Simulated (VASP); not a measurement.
# Hf3H: relaxation of the atoms with PBEsol

System: Hf3H, a slab with vacuum.

```
Hf H
1.0
     3.12407    0.00000    0.00000
    -1.56203    2.70552    0.00000
     0.00000    0.00000   24.10158
Hf H
3 1
Direct
  0.66667 0.33333 0.35267
  0.33333 0.66667 0.45313
  0.00000 0.00000 0.55359
  0.50000 0.00000 0.61001
```

| Quantity | Value |
| --- | --- |
| Program | VASP 6.6.1 |
| Task | relaxation of the atoms |
| Functional | PBEsol |
| Potentials or basis | VASP PAW PBE potentials, release 64 (Hf_pv, H) |
| Cutoff | 520 eV |
| k mesh | 9 × 9 × 1 |
| Occupations | gaussian, width 0.1 eV |
| Spin | no spin polarisation |
| Dipole correction | yes |
| Atoms held fixed (from 0) | [0] |
| Further INCAR settings | ALGO = Normal; EDIFF = 1e-06; IBRION = 2; EDIFFG = -0.03; NSW = 90 |

The energy gained by relaxing is 109.4 meV/atom. The ionic steps are 46. The band gap on the k mesh is zero (an odd number of electrons rules out a gap without spin polarisation).

The path:
| step | energy change (eV) | largest force on free atoms (eV/Å) | pressure (GPa) |
| --- | --- | --- | --- |
| 1 | 0.0000 | 0.7442 | -0.44 |
| 3 | -0.0347 | 0.2901 | -0.50 |
| 5 | -0.0675 | 0.3853 | -0.55 |
| 7 | -0.1240 | 1.2223 | -0.92 |
| 9 | -0.1418 | 0.8004 | -0.80 |
| 11 | -0.1716 | 0.9700 | -0.93 |
| 13 | -0.1806 | 1.0880 | -1.02 |
| 15 | -0.2454 | 0.8083 | -1.11 |
| 17 | -0.2763 | 0.6105 | -1.13 |
| 19 | -0.3429 | 0.3035 | -1.12 |
| 21 | -0.3597 | 0.3198 | -1.08 |
| 23 | -0.3759 | 0.2796 | -1.01 |
| 25 | -0.3918 | 0.1887 | -0.92 |
| 27 | -0.4033 | 0.2864 | -0.82 |
| 29 | -0.4124 | 0.2377 | -0.75 |
| 31 | -0.4203 | 0.1784 | -0.59 |
| 33 | -0.4284 | 0.1529 | -0.56 |
| 35 | -0.4310 | 0.1081 | -0.58 |
| 37 | -0.4346 | 0.0797 | -0.62 |
| 39 | -0.4358 | 0.0675 | -0.64 |
| 41 | -0.4365 | 0.0608 | -0.68 |
| 43 | -0.4374 | 0.0339 | -0.72 |
| 45 | -0.4376 | 0.0307 | -0.72 |
| 46 | -0.4376 | 0.0288 | -0.71 |

Final structure:
```cif
data_structure
_symmetry_space_group_name_H-M 'P 1'
_symmetry_Int_Tables_number 1
_cell_length_a 3.1241
_cell_length_b 3.1241
_cell_length_c 24.1016
_cell_angle_alpha 90.000
_cell_angle_beta 90.000
_cell_angle_gamma 120.000
_cell_volume 203.71
loop_
_atom_site_label
_atom_site_type_symbol
_atom_site_fract_x
_atom_site_fract_y
_atom_site_fract_z
_atom_site_occupancy
Hf1 Hf 0.66667 0.33333 0.35267 1
Hf2 Hf 0.33498 0.66996 0.45253 1
Hf3 Hf 0.00522 0.01045 0.55631 1
H1 H 0.33948 0.67896 0.60080 1
```

Levels at points of the mesh, in eV from the Fermi level:
```
           k point  band 13  band 14  band 15  band 16  band 17  band 18
(0.00, 0.00, 0.00)    -1.52    -0.11     0.54     1.11     1.11     1.25
```

Wall time 26 min on 1 thread of Intel(R) Xeon(R) 6975P-C (Granite Rapids), on a shared host, peak memory 0.37 GiB.

Caveat: the PAW data sets were made with another functional, which shifts forces and pressure a little; spin-orbit coupling is left out, which moves the levels of the heavy elements.
